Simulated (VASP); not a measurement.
# FeCo (Pm-3m) in VASP: notebook

FeCo is run at these levels: PBE+TS; tasks: equation of state.

All numbers are computed with VASP 6.6.1; they aren't measurements. Logs are shortened: lines on timing, memory, paths and dates and some standing lists are left out, and cuts for length are marked.

**1. The cell of the first run**

Symmetry: Pm-3m, No. 221, cubic system. Conventional cell: a = 2.857 Å, b = 2.857 Å, c = 2.857 Å, α = 90.00°, β = 90.00°, γ = 90.00°. Within 3.3 Å of Co (site symmetry m-3m) lie 8 Fe at 2.47 Å and 6 Co at 2.86 Å. Fe (site symmetry m-3m) has 8 Co at 2.47 Å and 6 Fe at 2.86 Å within 3.3 Å.

**2. Equation of state, PBE+TS, collinear spin, ferromagnetic start**

POSCAR.step1 reads:

```
FeCo
1.0
    2.7786862765      0.0000000000      0.0000000000
    0.0000000000      2.7786862765      0.0000000000
    0.0000000000      0.0000000000      2.7786862765
Co Fe
1 1
Direct
    0.0000000000      0.0000000000      0.0000000000
    0.5000000000      0.5000000000      0.5000000000
```

POSCAR.step2 reads:

```
FeCo
1.0
    2.8183871585      0.0000000000      0.0000000000
    0.0000000000      2.8183871585      0.0000000000
    0.0000000000      0.0000000000      2.8183871585
Co Fe
1 1
Direct
    0.0000000000      0.0000000000      0.0000000000
    0.5000000000      0.5000000000      0.5000000000
```

POSCAR.step3 reads:

```
FeCo
1.0
    2.8570000000      0.0000000000      0.0000000000
    0.0000000000      2.8570000000      0.0000000000
    0.0000000000      0.0000000000      2.8570000000
Co Fe
1 1
Direct
    0.0000000000      0.0000000000      0.0000000000
    0.5000000000      0.5000000000      0.5000000000
```

POSCAR.step4 reads:

```
FeCo
1.0
    2.8945964167      0.0000000000      0.0000000000
    0.0000000000      2.8945964167      0.0000000000
    0.0000000000      0.0000000000      2.8945964167
Co Fe
1 1
Direct
    0.0000000000      0.0000000000      0.0000000000
    0.5000000000      0.5000000000      0.5000000000
```

POSCAR.step5 reads:

```
FeCo
1.0
    2.9312407678      0.0000000000      0.0000000000
    0.0000000000      2.9312407678      0.0000000000
    0.0000000000      0.0000000000      2.9312407678
Co Fe
1 1
Direct
    0.0000000000      0.0000000000      0.0000000000
    0.5000000000      0.5000000000      0.5000000000
```

INCAR reads:

```
ALGO = Normal
EDIFF = 1E-7
ENCUT = 350
GGA = PE
GGA_COMPAT = F
ISIF = 2
ISMEAR = 0
ISPIN = 2
IVDW = 2
KPAR = 4
LASPH = T
LCHARG = F
LMAXMIX = 4
LORBIT = 11
LREAL = F
LWAVE = F
MAGMOM = 2 3
NELM = 200
NSW = 0
PREC = Accurate
SIGMA = 0.07
```

KPOINTS reads:

```
Automatic mesh
0
Gamma
  13 13 13
  0 0 0
```

Potentials or basis: VASP PAW PBE potentials, release 64 (Co, Fe).

Run with:

```
> cat potpaw_PBE.64/Co/POTCAR potpaw_PBE.64/Fe/POTCAR > POTCAR
> cp POSCAR.step1 POSCAR
> mpirun -np 4 vasp_std > vasp.out
> cp POSCAR.step2 POSCAR
> mpirun -np 4 vasp_std > vasp.out
> cp POSCAR.step3 POSCAR
> mpirun -np 4 vasp_std > vasp.out
> cp POSCAR.step4 POSCAR
> mpirun -np 4 vasp_std > vasp.out
> cp POSCAR.step5 POSCAR
> mpirun -np 4 vasp_std > vasp.out
```

OUTCAR:

```text
EDIFF = 1E-7
   ENCUT = 350
   GGA = PE
   ISIF = 2
   ISMEAR = 0
   ISPIN = 2
   IVDW = 2
   LASPH = T
   LORBIT = 11
   LREAL = F
   NELM = 200
   NSW = 0
   PREC = Accurate
  IVDW =   2

 Found     84 irreducible k-points:

 Following reciprocal coordinates:
            Coordinates               Weight
  0.000000  0.000000  0.000000      1.000000
  0.076923  0.000000  0.000000      6.000000
  0.153846  0.000000  0.000000      6.000000
  0.230769  0.000000  0.000000      6.000000
  0.307692  0.000000  0.000000      6.000000
  0.384615  0.000000  0.000000      6.000000
   k-points           NKPTS =     84   k-points in BZ     NKDIM =     84   number of bands    NBANDS=     15
   number of dos      NEDOS =    301   number of ions     NIONS =      2
   total plane-waves  NPLWV =   5832
   dimension x,y,z NGX =    18 NGY =   18 NGZ =   18
   dimension x,y,z NGXF=    36 NGYF=   36 NGZF=   36
   ions per type =               1   1
   NGX,Y,Z   is equivalent  to a cutoff of  10.21, 10.21, 10.21 a.u.
   NGXF,Y,Z  is equivalent  to a cutoff of  20.42, 20.42, 20.42 a.u.
 SYSTEM =  unknown system
   PREC   = accura    normal or accurate (medium, high low for compatibility)
   ISTART =      0    job   : 0-new  1-cont  2-samecut
   ICHARG =      2    charge: 1-file 2-atom 10-const
   ISPIN  =      2    spin polarized calculation?
   LNONCOLLINEAR =      F non collinear calculations
   LSORBIT =      F    spin-orbit coupling
   LASPH  =      T    aspherical Exc in radial PAW
   ENCUT  =  350.0 eV  25.72 Ry    5.07 a.u.   4.47  4.47  4.47*2*pi/ulx,y,z
   NELM   =    200;   NELMIN=  2; NELMDL=  0     # of ELM steps
   EDIFF  = 0.1E-06   stopping-criterion for ELM
   LREAL  =      F    real-space projection
   EDIFFG = 0.1E-05   stopping-criterion for IOM
   NSW    =      0    number of steps for IOM
   IBRION =     -1    ionic relax: 0-MD 1-quasi-New 2-CG
   NFREE  =      0    steps in history (QN), initial steepest desc. (CG)
   ISIF   =      2    stress and relaxation
   ISYM   =      2    0-nonsym 1-usesym 2-fastsym
   POTIM  = 0.5000    time-step for ionic-motion
   TEBEG  =    0.0;   TEEND  =   0.0 temperature during run

   SCALEE = 1.0000    scale energy and forces
   PSTRESS=    0.0 pullay stress
   NELECT =      17.0000    total number of electrons
   NUPDOWN=      -1.0000    fix difference up-down
   EMIN   =  10.00;   EMAX   =-10.00  energy-range for DOS
   EFERMI =   0.00;   METHOD = LEGACY
   ISMEAR =     0;   SIGMA  =   0.07  broadening in eV -4-tet -1-fermi 0-gaus
   EFERMI_NEDOS =   21; number of points for ismear=-14 and -15
   IALGO  =     38    algorithm
   IMIX   =      4    mixing-type and parameters
     AMIX     =   0.40;   BMIX     =  1.00
     AMIX_MAG =   1.60;   BMIX_MAG =  1.00
  volume/ion in A,a.u.               =      12.59        84.98
  Fermi-wavevector in a.u.,A,eV,Ry     =   1.436061  2.713762 28.058915  2.062272
  Thomas-Fermi vector in A             =   2.555291
   LORBIT       =     11    0 simple, 1 ext, 2 COOP (PROOUT), +10 PAW based schemes
   GGA     = PE    functional components
   LHFCALC =     F    Hartree Fock is set to
   AEXX    =    0.0000 exact exchange contribution
   IVDW    =     2    specifies the selected vdW correction
   LEPSILON=     F    determine dielectric tensor
   LRPA    =     F    only Hartree local field effects (RPA)

   CSHIFT  =0.1000    complex shift for real part using Kramers Kronig

   OMEGAMAX=  -1.0    maximum frequency
 spin polarized calculation
 Gauss-broadening in eV      SIGMA  =   0.07
  energy-cutoff  :      350.00
  volume of cell :       25.19
 maximum number of plane-waves:       386
 NGX is ok and might be reduce to    18
   NGX =  9   NGY =  9   NGZ =  9

 number of electron      17.0000001 magnetization       4.6295367

 Free energy of the ion-electron system (eV)
  ---------------------------------------------------
  ext. energy  EPLUGINS =         0.00000000
  ---------------------------------------------------
  free energy    TOTEN  =       -15.30718647 eV

  energy without entropy =      -15.30380699  energy(sigma->0) =      -15.30549673

 E-fermi :   7.1324     XC(G=0): -12.5491

 val. band max:        7.0982871542   @ k =   0.3846   0.0769   0.0000
 cond. band min:       7.1376423448   @ k =   0.3077   0.0769   0.0000
 fundamental gap:      0.0393551906
 Fermi energy:         7.1324053100

 spin component 1

 k-point     1 :       0.0000    0.0000    0.0000
  band No.  band energies     occupation
      1      -1.4163      1.00000
      2       2.0915      1.00000
      3       2.0915      1.00000
      4       4.0888      1.00000
      5       4.0888      1.00000
      6       4.0888      1.00000
      7       5.0063      1.00000
      8       5.0063      1.00000
      9       6.0113      1.00000
     10       6.0113      1.00000
     11       6.0113      1.00000
     12      15.5830      0.00000
     13      15.5830      0.00000
     14      15.5830      0.00000
     15      20.8663      0.00000

 k-point     2 :       0.0769    0.0000    0.0000
  band No.  band energies     occupation
      1      -1.3039      1.00000
      2       2.1337      1.00000
      3       2.1343      1.00000
      4       4.0881      1.00000
      5       4.0881      1.00000
      6       4.1154      1.00000
      7       4.9656      1.00000
      8       5.0223      1.00000
      9       5.9349      1.00000
     10       5.9349      1.00000
     11       5.9833      1.00000
     12      14.7079      0.00000
     13      15.7811      0.00000
     14      15.7811      0.00000
     15      20.9082      0.00000
[... 41 lines left out ...]
      3       2.7208      1.00000
      4       4.1370      1.00000
      5       4.1370      1.00000
      6       4.3937      1.00000
      7       4.4836      1.00000
      8       5.1411      1.00000
      9       5.1411      1.00000
     10       5.2593      1.00000
     11       5.5997      1.00000
     12       9.2649      0.00000
     13      18.3769      0.00000
     14      18.3769      0.00000
     15      21.5824      0.00000

 k-point     6 :       0.3846    0.0000    0.0000
  band No.  band energies     occupation
      1       1.0676      1.00000
      2       2.5833      1.00000
      3       3.0320      1.00000
      4       4.0870      1.00000
      5       4.2028      1.00000
      6       4.2028      1.00000
      7       4.6744      1.00000
      8       4.8650      1.00000
      9       4.8650      1.00000
     10       5.4039      1.00000
     11       5.4479      1.00000
     12       7.7236      0.00000
     13      19.7168      0.00000
     14      19.7168      0.00000
     15      22.0302      0.00000

 [... further k-points ...]

 spin component 2

 k-point     1 :       0.0000    0.0000    0.0000
  band No.  band energies     occupation
      1      -1.2978      1.00000
      2       4.0723      1.00000
      3       4.0723      1.00000
      4       6.0748      1.00000
      5       6.0748      1.00000
      6       6.0748      1.00000
      7       7.8867      0.00000
      8       7.8867      0.00000
      9       8.4550      0.00000
     10       8.4550      0.00000
     11       8.4550      0.00000
     12      15.7999      0.00000
     13      15.7999      0.00000
     14      15.7999      0.00000
     15      21.8052      0.00000

 k-point     2 :       0.0769    0.0000    0.0000
  band No.  band energies     occupation
      1      -1.1850      1.00000
      2       4.1026      1.00000
      3       4.1246      1.00000
      4       6.0684      1.00000
      5       6.0684      1.00000
      6       6.1024      1.00000
      7       7.8320      0.00000
      8       7.9072      0.00000
      9       8.3490      0.00000
     10       8.3490      0.00000
     11       8.4252      0.00000
     12      15.0757      0.00000
     13      16.0299      0.00000
     14      16.0299      0.00000
     15      21.8348      0.00000
[... 41 lines left out ...]
      3       4.8562      1.00000
      4       6.0424      1.00000
      5       6.0424      1.00000
      6       6.4661      1.00000
      7       7.0719      0.88938
      8       7.3628      0.00000
      9       7.3628      0.00000
     10       8.0377      0.00000
     11       8.1252      0.00000
     12      10.5103      0.00000
     13      18.8636      0.00000
     14      18.8636      0.00000
     15      22.3259      0.00000

 k-point     6 :       0.3846    0.0000    0.0000
  band No.  band energies     occupation
      1       1.2919      1.00000
      2       3.8049      1.00000
      3       5.2437      1.00000
      4       6.0624      1.00000
      5       6.0624      1.00000
      6       6.6275      1.00000
      7       6.6737      1.00000
      8       7.0727      0.88605
      9       7.0728      0.88586
     10       7.8683      0.00000
     11       8.1810      0.00000
     12       9.5148      0.00000
     13      20.2569      0.00000
     14      20.2570      0.00000
     15      22.6595      0.00000

 [... further k-points ...]

------------------------ aborting loop because EDIFF is reached ----------------------------------------

  Hirshfeld charges:
            ion         q(e)
   ------------------------------
      1     Co      -0.03270448
      2     Fe       0.03270448

  Tkatchenko/Scheffler method for vdW energy calculation

  Number of pair interactions contributing to vdW energy:   62276

  Edisp (eV):   -1.50330

  FORCE on cell =-STRESS in cart. coord.  units (eV):
  Direction    XX          YY          ZZ          XY          YZ          ZX
  --------------------------------------------------------------------------------------
  -------------------------------------------------------------------------------------
  Total      -3.88652    -3.88652    -3.88652    -0.00000    -0.00000    -0.00000
  in kB    -247.23892  -247.23892  -247.23892    -0.00000    -0.00000    -0.00000
  external pressure =     -247.24 kB  Pullay stress =        0.00 kB

 VOLUME and BASIS-vectors are now :
 -----------------------------------------------------------------------------
  energy-cutoff  :      350.00
  volume of cell :       25.19
      direct lattice vectors                 reciprocal lattice vectors
     2.931240768  0.000000000  0.000000000     0.341152460  0.000000000  0.000000000
     0.000000000  2.931240768  0.000000000     0.000000000  0.341152460  0.000000000
     0.000000000  0.000000000  2.931240768     0.000000000  0.000000000  0.341152460

 POSITION                                       TOTAL-FORCE (eV/Angst)
 -----------------------------------------------------------------------------------
      0.00000      0.00000      0.00000         0.000000      0.000000      0.000000
      1.46562      1.46562      1.46562         0.000000      0.000000      0.000000
 -----------------------------------------------------------------------------------
    total drift:                                0.000000     -0.000000      0.000000

  FREE ENERGIE OF THE ION-ELECTRON SYSTEM (eV)
  ---------------------------------------------------
  free  energy   TOTEN  =       -16.8104893941 eV

  energy  without entropy=      -16.8071099136  energy(sigma->0) =      -16.80879965

 total charge

# of ion       s       p       d       tot
------------------------------------------
    1        0.450   0.441   7.188   8.079
    2        0.442   0.458   6.080   6.979
--------------------------------------------------
tot          0.892   0.899  13.268  15.059

 magnetization (x)

# of ion       s       p       d       tot
------------------------------------------
    1       -0.011  -0.054   1.865   1.799
    2        0.004  -0.044   2.922   2.883
--------------------------------------------------
tot         -0.007  -0.098   4.787   4.682
```

Run time: 63 s. Hardware: 4 MPI ranks of Intel Xeon Platinum 8488C (Sapphire Rapids), shared host; peak memory 0.14 GiB.

What came out:

```yaml
Equilibrium_volume: 10.85 Å³/atom
Bulk_modulus: 232 GPa
Pressure_derivative_of_the_bulk_modulus: "4.8 (rough: it moves with the points fitted)"
```

Energy against volume, from the lowest point:
```
volume (Å³/atom)  energy (meV/atom)
          10.727               0.00
          11.194               6.20
          11.660              36.71
          12.126              86.15
          12.593             150.23
```

**3. Equation of state, PBE+TS, collinear spin, ferromagnetic start**

POSCAR.step1 reads:

```
FeCo
1.0
    2.7685818735      0.0000000000      0.0000000000
    0.0000000000      2.7685818735      0.0000000000
    0.0000000000      0.0000000000      2.7685818735
Co Fe
1 1
Direct
    0.0000000000      0.0000000000      0.0000000000
    0.5000000000      0.5000000000      0.5000000000
```

POSCAR.step2 reads:

```
FeCo
1.0
    2.7986775126      0.0000000000      0.0000000000
    0.0000000000      2.7986775126      0.0000000000
    0.0000000000      0.0000000000      2.7986775126
Co Fe
1 1
Direct
    0.0000000000      0.0000000000      0.0000000000
    0.5000000000      0.5000000000      0.5000000000
```

POSCAR.step3 reads:

```
FeCo
1.0
    2.8281394410      0.0000000000      0.0000000000
    0.0000000000      2.8281394410      0.0000000000
    0.0000000000      0.0000000000      2.8281394410
Co Fe
1 1
Direct
    0.0000000000      0.0000000000      0.0000000000
    0.5000000000      0.5000000000      0.5000000000
```

POSCAR.step4 reads:

```
FeCo
1.0
    2.8570000000      0.0000000000      0.0000000000
    0.0000000000      2.8570000000      0.0000000000
    0.0000000000      0.0000000000      2.8570000000
Co Fe
1 1
Direct
    0.0000000000      0.0000000000      0.0000000000
    0.5000000000      0.5000000000      0.5000000000
```

POSCAR.step5 reads:

```
FeCo
1.0
    2.8852889685      0.0000000000      0.0000000000
    0.0000000000      2.8852889685      0.0000000000
    0.0000000000      0.0000000000      2.8852889685
Co Fe
1 1
Direct
    0.0000000000      0.0000000000      0.0000000000
    0.5000000000      0.5000000000      0.5000000000
```

POSCAR.step6 reads:

```
FeCo
1.0
    2.9130338337      0.0000000000      0.0000000000
    0.0000000000      2.9130338337      0.0000000000
    0.0000000000      0.0000000000      2.9130338337
Co Fe
1 1
Direct
    0.0000000000      0.0000000000      0.0000000000
    0.5000000000      0.5000000000      0.5000000000
```

POSCAR.step7 reads:

```
FeCo
1.0
    2.9402600270      0.0000000000      0.0000000000
    0.0000000000      2.9402600270      0.0000000000
    0.0000000000      0.0000000000      2.9402600270
Co Fe
1 1
Direct
    0.0000000000      0.0000000000      0.0000000000
    0.5000000000      0.5000000000      0.5000000000
```

Changes to INCAR since step 2:

```diff
@@ -2,3 +2,3 @@
 EDIFF = 1E-7
-ENCUT = 350
+ENCUT = 710
 GGA = PE
@@ -20,2 +20,2 @@
 PREC = Accurate
-SIGMA = 0.07
+SIGMA = 0.04
```

KPOINTS reads:

```
Automatic mesh
0
Gamma
  18 18 18
  0 0 0
```

Potentials or basis: VASP PAW PBE potentials, release 64 (Co, Fe).

Run with:

```
> cat potpaw_PBE.64/Co/POTCAR potpaw_PBE.64/Fe/POTCAR > POTCAR
> cp POSCAR.step1 POSCAR
> mpirun -np 4 vasp_std > vasp.out
> cp POSCAR.step2 POSCAR
> mpirun -np 4 vasp_std > vasp.out
> cp POSCAR.step3 POSCAR
> mpirun -np 4 vasp_std > vasp.out
> cp POSCAR.step4 POSCAR
> mpirun -np 4 vasp_std > vasp.out
> cp POSCAR.step5 POSCAR
> mpirun -np 4 vasp_std > vasp.out
> cp POSCAR.step6 POSCAR
> mpirun -np 4 vasp_std > vasp.out
> cp POSCAR.step7 POSCAR
> mpirun -np 4 vasp_std > vasp.out
```

Run time: 4.7 min. Hardware: 4 MPI ranks of Intel Xeon Platinum 8488C (Sapphire Rapids), shared host; peak memory 0.35 GiB.

It converged, with:

```yaml
Equilibrium_volume: 10.86 Å³/atom
Bulk_modulus: 232 GPa
Pressure_derivative_of_the_bulk_modulus: "4.9 (rough: it moves with the points fitted)"
```

Energy against volume, from the lowest point:
```csv
volume (Å³/atom),energy (meV/atom)
10.611,3.74
10.960,0.00
11.310,12.23
11.660,37.06
12.010,72.07
12.360,115.99
12.709,167.21
```
